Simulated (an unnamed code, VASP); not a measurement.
**W: VASP beside the unnamed code**

Contents of INCAR:

```
PREC = Accurate
ENCUT = 520
EDIFF = 1E-6
ISMEAR = 0
SIGMA = 0.15
LREAL = F
LASPH = T
NELM = 60
ALGO = Fast
ISIF = 2
LWAVE = F
LCHARG = T
GGA = PS
LELF = T
LVHAR = T
NBANDS = 66
```

The input KPOINTS:

```
regular mesh
0
Gamma
  8 8 8
```

Contents of POSCAR:

```
W
1.0
    5.4346068880      0.0000000000      0.0000000000
    0.0000000000      5.4346068880      0.0000000000
    0.0000000000      0.0000000000      5.2333251514
W
8
Direct
    0.0000000000      0.0000000000      0.0000000000
    0.5000000000      0.5000000000      0.5000000000
    0.0000000000      0.5000000000      0.2500000000
    0.0000000000      0.5000000000      0.7500000000
    0.2500000000      0.0000000000      0.5000000000
    0.7500000000      0.0000000000      0.5000000000
    0.5000000000      0.7500000000      0.0000000000
    0.5000000000      0.2500000000      0.0000000000
```

Input for the unnamed code:

```yaml
crystal:
  lattice:
    - [5.434606888, 0.0, 0.0]
    - [0.0, 5.434606888, 0.0]
    - [0.0, 0.0, 5.2333251514]
  atoms:
    - { symbol: W, position: [0.0, 0.0, 0.0] }
    - { symbol: W, position: [0.5, 0.5, 0.5] }
    - { symbol: W, position: [0.0, 0.5, 0.25] }
    - { symbol: W, position: [0.0, 0.5, 0.75] }
    - { symbol: W, position: [0.25, 0.0, 0.5] }
    - { symbol: W, position: [0.75, 0.0, 0.5] }
    - { symbol: W, position: [0.5, 0.75, 0.0] }
    - { symbol: W, position: [0.5, 0.25, 0.0] }
basis:
  ecutwfc: 420
kpoints:
  mp_grid: { grid: [8, 8, 8] }
hamiltonian:
  xc: pbesol
scf:
  occupations: { method: gaussian, width: 0.15 }
output:
  forces: true
  stress: true
  eigenvalues: true
```

Change from the starting cell: strain +0.080 along x and y, +0.040 along z, atoms carried along.

Alike in both runs: task single point; functional PBEsol; k mesh 8 × 8 × 8; occupations gaussian, width 0.15 eV; no spin polarisation.

```csv
,VASP,unnamed code
version,VASP 6.6.1,unnamed code
potentials or method,"VASP PAW PBE potentials, release 64 (W_sv)","scalar-relativistic, plane waves, PAW"
plane-wave cutoff (eV),520,420
valence electrons in the cell,112,112
```

|  | VASP | unnamed code | unnamed code less VASP |
| --- | --- | --- | --- |
| gap on the k mesh at the Fermi level (eV) | none | none | - |
| pressure (GPa) | -40.0 | -40.2 | -0.14 |
| traceless stress, the component that is largest in VASP (GPa) | 6.22 | 6.16 | -0.067 |
| rms of the force components (eV/Å) | 0.016 | 0.016 | +0.0002 |

VASP's potentials were made for PBE, not for PBEsol. Atom by atom the forces differ by 0.000 eV/Å (rms over components). A gap of «none» marks a metal or a gap that the smearing closes. Both programs put the cell under strong tension, so it lies far from rest at this level.

Neither program's run includes spin-orbit coupling. Noted on VASP's run: the cell as given lies far from equilibrium.

Cost of the runs:

|  | VASP | unnamed code |
| --- | --- | --- |
| wall time | not given | 16 s |
| run on | 1 core | 2 threads |
| processor | Intel Xeon 6975P-C (Granite Rapids) | Arm Neoverse V2 |
| launch command | `mpirun -np 1 vasp_std > vasp.out` | `dft run input.yaml --threads 2 --pin off --max-ram 5120MiB --backend cpu --events-out ev --progress --plain --runs-dir out` |

Each time is that of a single run on a shared host, so it is rough. A run may also have computed things that aren't shown. The unnamed code was a development build. These times show the scale of the cost.
